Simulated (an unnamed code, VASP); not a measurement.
**HgTe: VASP beside the unnamed code**

```
CELL_PARAMETERS angstrom
4.39981 0.00000 0.00000
-2.19991 3.81035 0.00000
0.00000 0.00000 11.72419
ATOMIC_POSITIONS crystal
Hg 0.69077 0.69077 0.00000
Hg 0.30923 0.00000 0.66667
Hg 0.00000 0.30923 0.33333
Te 0.51131 0.51131 0.50000
Te 0.48869 0.00000 0.16667
Te 0.00000 0.48869 0.83333
```

Alike in both runs: task single point; functional r2SCAN; k mesh 6 × 6 × 4; occupations gaussian, width 0.05 eV; no spin polarisation.

|  | VASP | unnamed code |
| --- | --- | --- |
| version | VASP 6.6.1 | unnamed code |
| potentials or method | VASP PAW PBE potentials, release 64 (Hg, Te) | scalar-relativistic, plane waves, PAW |
| plane-wave cutoff (eV) | 550 | 500 |
| valence electrons in the cell | 54 | 108 |

The unnamed code gave:

```
gap on the k mesh at the Fermi level (eV)                     : 0.18
least direct gap on the mesh (eV)                             : 0.64
pressure (GPa)                                                : -1.3
traceless stress, the component that is largest in VASP (GPa) : -3.51
rms of the force components (eV/Å)                            : 0.064
```

Task: Which values does VASP return?

Result: gap on the k mesh at the Fermi level (eV): 0.16; least direct gap on the mesh (eV): 0.63; pressure (GPa): -1.2; traceless stress, the component that is largest in VASP (GPa): -3.47; rms of the force components (eV/Å): 0.053.

VASP's potentials were made for PBE, not for r2SCAN. Atom by atom the forces differ by 0.012 eV/Å (rms over components). The functional is the same, so the differences come from potentials, cutoffs and numerics. VASP's potentials hold 54 valence electrons a cell and the unnamed code's 108, so a difference there can come from the potentials and not from the codes.

Spin-orbit coupling is off throughout.

Time and hardware:

|  | VASP | unnamed code |
| --- | --- | --- |
| wall time | not given | 79 s |
| run on | 1 core | 1 thread |
| processor | virtual AMD Turin | Intel Xeon at 2.5 GHz (Skylake/Cascade Lake) |
| launch command | `mpirun -np 1 vasp_std > vasp.out` | `dft run input.yaml --threads 1 --pin off --max-ram 2560MiB --backend cpu --events-out ev --progress --plain --runs-dir out` |

Each run was timed once on a host shared with other jobs, which can slow it. A run may also have computed things that aren't shown. The unnamed code was a development build.
